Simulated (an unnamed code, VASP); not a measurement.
One calculation of Pb, two programs

File INCAR:

```
PREC = Accurate
ENCUT = 520
EDIFF = 1E-6
ISMEAR = 0
SIGMA = 0.15
LREAL = False
LASPH = True
NELM = 80
ALGO = Fast
ISIF = 2
LWAVE = False
LCHARG = False
GGA = PS
NBANDS = 21
```

The input KPOINTS:

```
Automatic mesh
0
Gamma
  18 18 10
```

The input POSCAR:

```
Pb
1.0
    3.7584007458      0.0000000000      0.0000000000
   -1.8792003729      3.2548705235      0.0000000000
    0.0000000000      0.0000000000      5.8136000000
Pb
2
Direct
    0.3333333333      0.6666666667      0.2500000000
    0.6666666667      0.3333333333      0.7500000000
```

Input for the unnamed code:

```yaml
crystal:
  lattice:
    - [3.7584007458, 0.0, 0.0]
    - [-1.8792003729, 3.2548705235, 0.0]
    - [0.0, 0.0, 5.8136]
  atoms:
    - { symbol: Pb, position: [0.3333333333, 0.6666666667, 0.25] }
    - { symbol: Pb, position: [0.6666666667, 0.3333333333, 0.75] }
basis:
  ecutwfc: 420
kpoints:
  mp_grid: { grid: [18, 18, 10] }
hamiltonian:
  xc: pbesol
scf:
  occupations: { method: gaussian, width: 0.15 }
output:
  forces: true
  stress: true
  eigenvalues: true
```

Change from the starting cell: strain +0.080 along x and y, +0.040 along z, atoms carried along.

Alike in both runs: task single point; functional PBEsol; k mesh 18 × 18 × 10; occupations gaussian, width 0.15 eV; no spin polarisation.

|  | VASP | unnamed code |
| --- | --- | --- |
| version | VASP 6.6.1 | unnamed code |
| potentials or method | VASP PAW PBE potentials, release 64 (Pb_d) | scalar-relativistic, plane waves, PAW |
| plane-wave cutoff (eV) | 520 | 420 |
| valence electrons in the cell | 28 | 28 |

|  | VASP | unnamed code | unnamed code less VASP |
| --- | --- | --- | --- |
| gap on the k mesh at the Fermi level (eV) | none | none | - |
| pressure (GPa) | -5.2 | -5.3 | -0.05 |
| traceless stress, the component that is largest in VASP (GPa) | 1.06 | 1.05 | -0.013 |

VASP's potentials were made for PBE, not for PBEsol. A gap of «none» marks a metal or a gap that the smearing closes.

Spin-orbit coupling is off throughout.

How long it took:

- unnamed code: 16 s of wall time on 1 thread of an Arm Neoverse V1, started by `dft run input.yaml --threads 1 --pin off --max-ram 2560MiB --backend cpu --events-out ev --progress --plain --runs-dir out`.

Each run was timed once on a shared host, so it is rough. A run may also have computed things that aren't shown. The unnamed code was a development build. These times show the scale of the cost.
